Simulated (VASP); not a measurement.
# NaHg2 (P1) in VASP: further runs, part 2 of 2

VASP 6.6.1. The steps go on from the part before.

## 4. Single point, LDA

This run uses another cell than the first one, of 24.27 Å³/atom, 1.005 times its volume.

The input, INCAR:

```
PREC     = Accurate       # precision mode
ENCUT    = 520            # plane-wave cutoff, eV
EDIFF    = 1E-7           # SCF threshold, eV
ISMEAR   = -1             # smearing method
SIGMA    = 0.1            # smearing width, eV
LREAL    = F              # projectors in reciprocal space
LASPH    = T              # aspherical terms in the spheres
NELM     = 100            # most SCF steps
ALGO     = Normal         # electronic algorithm
ISIF     = 2              # what is computed and relaxed
LWAVE    = F              # write WAVECAR
LCHARG   = F              # write CHGCAR
NBANDS   = 22             # bands
```

The input, KPOINTS:

```
regular mesh
0
Gamma
  5 5 6
```

The input, POSCAR:

```
NaHg2
1.0
    5.1169600000     -0.0200900000      0.0004200000
   -2.5758700000      4.3872100000      0.0582800000
    0.0002700000      0.0433800000      3.2513700000
Na Hg
1 2
Direct
    0.0033700000      0.9950500000      0.0701500000
    0.3371977549      0.6537952439      0.4515319125
    0.6251900000      0.3019400000      0.4845300000
```

Potentials or basis: VASP PAW LDA potentials, release 64 (Na_pv, Hg).

Run with:

```console
$ cat potpaw_LDA.64/Na_pv/POTCAR potpaw_LDA.64/Hg/POTCAR > POTCAR
$ mpirun -np 1 vasp_std > vasp.out
```

OUTCAR:

```text
PREC = Accurate
   ENCUT = 520
   EDIFF = 1E-7
   ISMEAR = -1
   LREAL = F
   LASPH = T
   NELM = 100
   ISIF = 2

 ion  position               nearest neighbor table
   1  0.003  0.995  0.070-   3 3.07   2 3.17   2 3.17   2 3.22   3 3.29   3 3.31
   2  0.337  0.654  0.452-   3 2.84   3 2.85   3 3.14   1 3.17   1 3.17   1 3.22
   3  0.625  0.302  0.485-   2 2.84   2 2.85   1 3.07   2 3.14   1 3.29   1 3.31

  LATTYP: Found a triclinic cell.
 ALAT       =     5.0529517287
 B/A-ratio  =     1.0126753094
 C/A-ratio  =     0.6435168120
 COS(alpha) =     0.0001127279
 COS(beta)  =     0.0231878330
 COS(gamma) =     0.4994960339

  Lattice vectors:

 A1 = (  -2.5410900000,  -4.3671200000,  -0.0587000000)
 A2 = (  -5.1169600000,   0.0200900000,  -0.0004200000)
 A3 = (  -0.0002700000,  -0.0433800000,  -3.2513700000)

Analysis of symmetry for initial positions (statically):
=====================================================================
 Subroutine PRICEL returns:
 Original cell was already a primitive cell.

 Routine SETGRP: Setting up the symmetry group for a
[... 163 lines left out ...]
  ---------------------------------------------------
  ext. energy  EPLUGINS =         0.00000000
  ---------------------------------------------------
  free energy    TOTEN  =        -4.16044194 eV

  energy without entropy =       -4.13476729  energy(sigma->0) =       -4.14760462

 E-fermi :   2.1275     XC(G=0): -10.0038

 val. band max:        2.0944485373   @ k =  -0.0000   0.4000   0.1667
 cond. band min:       2.1819784127   @ k =  -0.4000   0.4000   0.1667
 fundamental gap:      0.0875298753
 Fermi energy:         2.1275438498

 k-point     1 :       0.0000    0.0000    0.0000
  band No.  band energies     occupation
      1     -22.3790      2.00000
      2     -22.3718      2.00000
      3     -22.3673      2.00000
      4      -6.2273      2.00000
      5      -5.7525      2.00000
      6      -5.2930      2.00000
[... 589 lines left out ...]
     21       9.5689      0.00000
     22      11.6777      0.00000

 [... further k-points ...]
[... 5 lines left out ...]
  --------------------------------------------------------------------------------------
  -------------------------------------------------------------------------------------
  Total       -1.0056724     -0.6135398     -1.5455240     -0.2856027     -0.0348731      0.0810338
  in kB      -22.1299278    -13.5010092    -34.0094200     -6.2847171     -0.7673857      1.7831567
  external PRESSURE =     -23.2134523 kB  Pullay stress =       0.0000000 kB

 VOLUME and BASIS-vectors are now :
 -----------------------------------------------------------------------------
  energy-cutoff  :      520.00
  volume of cell :       72.81
      direct lattice vectors                 reciprocal lattice vectors
     5.116960000 -0.020090000  0.000420000     0.195880282  0.115028123 -0.001550979
    -2.575870000  4.387210000  0.058280000     0.000897388  0.228502679 -0.003048773
     0.000270000  0.043380000  3.251370000    -0.000041389 -0.004110713  0.307617507

 POSITION                                       TOTAL-FORCE (eV/Angst)
 -----------------------------------------------------------------------------------
     -2.54586      4.36847      0.28608        -0.104945     -0.077594     -0.215822
      0.04146      2.88115      1.50634        -0.401772     -0.155265      0.135897
      2.42144      1.33313      1.59325         0.506717      0.232859      0.079925
 -----------------------------------------------------------------------------------
    total drift:                                0.000016     -0.000009      0.000188

  FREE ENERGIE OF THE ION-ELECTRON SYSTEM (eV)
  ---------------------------------------------------
  free  energy   TOTEN  =        -4.1604419412 eV

  energy  without entropy=       -4.1347672905  energy(sigma->0) =       -4.14760462
```

stdout:

```text
POSCAR found type information on POSCAR NaHg
 POSCAR found :  2 types and       3 ions
 scaLAPACK will be used
 LDA part: xc-table for (Slater(with rela. corr.)+CA(PZ))
 , standard interpolation
 POSCAR, INCAR and KPOINTS ok, starting setup
 FFT: planning ... GRIDC
 FFT: planning ... GRID_SOFT
 FFT: planning ... GRID
 WAVECAR not read
 entering main loop
```

Run time: 29 s. Hardware: 1 thread of Intel Xeon 6975P-C (Granite Rapids), shared host; peak memory 0.23 GiB.

What came out:

| Quantity | Value |
| --- | --- |
| Free energy | -4.1604 eV |
| Pressure | -2.3 GPa |
| Largest force | 0.563 eV/Å |

Forces in eV/Å, atoms in the order of the input:
```
Na  -0.105 -0.078 -0.216
Hg  -0.402 -0.155  0.136
Hg   0.507  0.233  0.080
```

Levels at points of the mesh, in eV from the Fermi level:
| k point | band 14 | band 15 | band 16 | band 17 | band 18 | band 19 |
| --- | --- | --- | --- | --- | --- | --- |
| (0.00, 0.00, 0.00) | -6.33 | -0.32 | 0.82 | 1.45 | 3.17 | 3.76 |
| (0.00, 0.00, 0.50) | -4.01 | -2.20 | 2.57 | 3.45 | 3.94 | 4.25 |

Caveat: spin-orbit coupling is left out, which moves the levels of the heavy elements.

## 5. Single point, LDA

This run uses another cell than the first one, of 24.27 Å³/atom, 1.005 times its volume.

The input, INCAR:

```
ALGO = Normal ; EDIFF = 1E-6
ENCUT = 520 ; GGA = CA
ISIF = 2 ; ISMEAR = -1
LASPH = True ; LCHARG = False
LREAL = False ; LWAVE = False
NBANDS = 22 ; NELM = 80
PREC = Accurate ; SIGMA = 0.1
```

The input, KPOINTS:

```
k-points
0
Gamma
  5 5 6
```

Changes to POSCAR since step 4:

```diff
@@ -9,3 +9,3 @@
     0.0033700000      0.9950500000      0.0701500000
-    0.3371977549      0.6537952439      0.4515319125
+    0.3372210196      0.6538409755      0.4469176499
     0.6251900000      0.3019400000      0.4845300000
```

Run with:

```console
$ cat potpaw_LDA.64/Na_pv/POTCAR potpaw_LDA.64/Hg/POTCAR > POTCAR
$ mpirun -np 1 vasp_std > vasp.out
```

Run time: 27 s. Hardware: 1 thread of Intel Xeon 6975P-C (Granite Rapids), shared host; peak memory 0.23 GiB.

The run converged. Its results:

| Quantity | Value |
| --- | --- |
| Free energy | -4.1584 eV |
| Pressure | -2.3 GPa |
| Largest force | 0.562 eV/Å |

Forces in eV/Å, atoms in the order of the input:
```
Na  -0.104 -0.077 -0.220
Hg  -0.402 -0.155  0.142
Hg   0.506  0.232  0.077
```

Stress tensor (GPa, compression positive):
```
-2.22 -0.63  0.19
-0.63 -1.37 -0.07
 0.19 -0.07 -3.42
```

Levels at points of the mesh, in eV from the Fermi level:
```
           k point  band 14  band 15  band 16  band 17  band 18  band 19
(0.00, 0.00, 0.00)    -6.33    -0.32     0.82     1.45     3.17     3.76
(0.00, 0.00, 0.50)    -4.01    -2.20     2.57     3.45     3.94     4.25
```

Caveat: spin-orbit coupling is left out, which moves the levels of the heavy elements.

## 6. Single point, LDA

This run uses another cell than the first one, of 24.39 Å³/atom, 1.010 times its volume.

The input, INCAR:

```
PREC = Accurate
ENCUT = 520
EDIFF = 1E-6
ISMEAR = -1
SIGMA = 0.1
LREAL = F
LASPH = T
NELM = 80
ALGO = Normal
ISIF = 2
LWAVE = F
LCHARG = T
GGA = CA
LELF = T
LVHAR = T
NBANDS = 22
```

The input, KPOINTS:

```
regular mesh
0
Gamma
  5 5 6
```

The input, POSCAR:

```
NaHg2
1.0
    5.1254740922     -0.0201234277      0.0004206988
   -2.5801559813      4.3945098637      0.0583769719
    0.0002704493      0.0434521798      3.2567799434
Na Hg
1 2
Direct
    0.0033700000      0.9950500000      0.0701500000
    0.3371900000      0.6537800000      0.4530700000
    0.6251900000      0.3019400000      0.4845300000
```

Potentials or basis: VASP PAW LDA potentials, release 64 (Na_pv, Hg).

Run with:

```console
$ cat potpaw_LDA.64/Na_pv/POTCAR potpaw_LDA.64/Hg/POTCAR > POTCAR
$ mpirun -np 1 vasp_std > vasp.out
```

Run time: 27 s. Hardware: 1 thread of Intel Xeon 6975P-C (Granite Rapids), shared host; peak memory 0.23 GiB.

It converged, with:

```yaml
Free_energy: -4.1558 eV
Pressure: -2.5 GPa
Largest_force: 0.551 eV/Å
```

Forces on the atoms (eV/Å):
```
Na  -0.103 -0.076 -0.210
Hg  -0.393 -0.152  0.132
Hg   0.496  0.227  0.079
```

Stress tensor (GPa, compression positive):
```
-2.39 -0.60  0.17
-0.60 -1.56 -0.08
 0.17 -0.08 -3.52
```

Levels at points of the mesh, in eV from the Fermi level:
| k point | band 14 | band 15 | band 16 | band 17 | band 18 | band 19 |
| --- | --- | --- | --- | --- | --- | --- |
| (0.00, 0.00, 0.00) | -6.33 | -0.34 | 0.82 | 1.45 | 3.16 | 3.74 |
| (0.00, 0.00, 0.50) | -4.01 | -2.18 | 2.53 | 3.44 | 3.93 | 4.23 |

Caveat: spin-orbit coupling is left out, which moves the levels of the heavy elements.

## 7. Summary

```csv
cell,gap on the mesh (eV),pressure (GPa),largest force (eV/Å)
"a = 5.108, b = 5.079, c = 3.246 Å, angles 88.7, 90.0, 120.6°, 3 atoms",none,-2.2,0.58
"a = 5.117, b = 5.088, c = 3.252 Å, angles 88.7, 90.0, 120.6°, 3 atoms",none,-2.3,0.56
"a = 5.126, b = 5.096, c = 3.257 Å, angles 88.7, 90.0, 120.6°, 3 atoms",none,-2.5,0.55
```

Alike in all rows: task single point; level LDA; potentials or basis VASP PAW LDA potentials, release 64 (Na_pv, Hg); no spin polarisation; k mesh 5 × 5 × 6; cutoff (eV) 520; smearing fermi-dirac 0.1 eV.

Caveats: spin-orbit coupling is left out, which moves the levels of the heavy elements.

Absolute energies hang on the potentials; compare differences alone.
